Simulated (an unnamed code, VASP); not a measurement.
## Sn15O32 in VASP and in the unnamed code

```
Sn O
1.0
     6.00021   -2.00007   -5.12368
    -2.00007    6.00021   -5.12368
     8.00027    8.00027    0.00000
Sn O
15 32
Direct
  0.12176 0.37848 0.24958
  0.37682 0.13152 0.50026
  0.88147 0.62545 0.49853
  0.12961 0.37035 0.74994
  0.62632 0.87386 0.74955
  0.87417 0.61852 0.00156
  0.36904 0.12313 0.99959
  0.98725 0.99038 0.00458
  0.49897 0.49714 0.99891
  0.74309 0.23973 0.25359
  0.25994 0.75687 0.24632
  0.50957 0.51342 0.49537
  0.00341 0.00110 0.50026
  0.25028 0.75175 0.74935
  0.74852 0.24929 0.75030
  0.20211 0.20982 0.39877
  0.70956 0.71883 0.39367
  0.95863 0.44827 0.64660
  0.45853 0.95172 0.64556
  0.70541 0.69937 0.89736
  0.20800 0.18634 0.89118
  0.45986 0.95622 0.14264
  0.93951 0.45998 0.15922
  0.36170 0.60480 0.38087
  0.92254 0.16602 0.35056
  0.16818 0.93109 0.60739
  0.67606 0.42223 0.59916
  0.91617 0.16993 0.85462
  0.42110 0.67156 0.85179
  0.67318 0.40853 0.09692
  0.15605 0.92258 0.11174
  0.78146 0.79077 0.10627
  0.29037 0.29845 0.10033
  0.54365 0.04027 0.35742
  0.04009 0.55979 0.34100
  0.31365 0.29290 0.60831
  0.80072 0.79515 0.60175
  0.05153 0.54113 0.85344
  0.54870 0.04076 0.85445
  0.89172 0.14281 0.11473
  0.33226 0.57964 0.14703
  0.57943 0.34284 0.38949
  0.09312 0.82459 0.40450
  0.32835 0.58553 0.64373
  0.82743 0.08028 0.64618
  0.07871 0.82266 0.90191
  0.57060 0.33061 0.89332
```

Alike in both runs: functional PBE; k mesh 2 × 2 × 1; occupations gaussian, width 0.05 eV; collinear spin.

The unnamed code relaxed the structure, and its values are those at the end. VASP's run is a single point on that final structure, the one shown.

|  | VASP | unnamed code |
| --- | --- | --- |
| version | VASP 6.6.1 | unnamed code |
| potentials or method | VASP PAW PBE potentials, release 64 (Sn_d, O) | scalar-relativistic, plane waves, PAW |
| plane-wave cutoff (eV) | 520 | 420 |
| valence electrons in the cell | 402 | 402 |

```csv
,VASP,unnamed code,unnamed code less VASP
rms of the force components (eV/Å),0.017,0.005,-0.0117
net moment per atom (μB),0.09,0.09,0.000
size of the moment on the site where the two differ most (μB),0.43,0.47,+0.041
```

Site moments also hang on the region over which each program counts them.

Time and hardware:

- unnamed code: 7.3 min of wall time on 4 threads of an Intel Xeon Platinum 8375C (Ice Lake), started by `dft run input.yaml --threads 4 --pin off --max-ram 10240MiB --backend cpu --events-out ev --progress --plain --runs-dir out`.

Each run was timed once on a host shared with other jobs, which can slow it. The unnamed code's time covers its whole relaxation, of 12 steps. The unnamed code was a development build. These times show the scale of the cost.
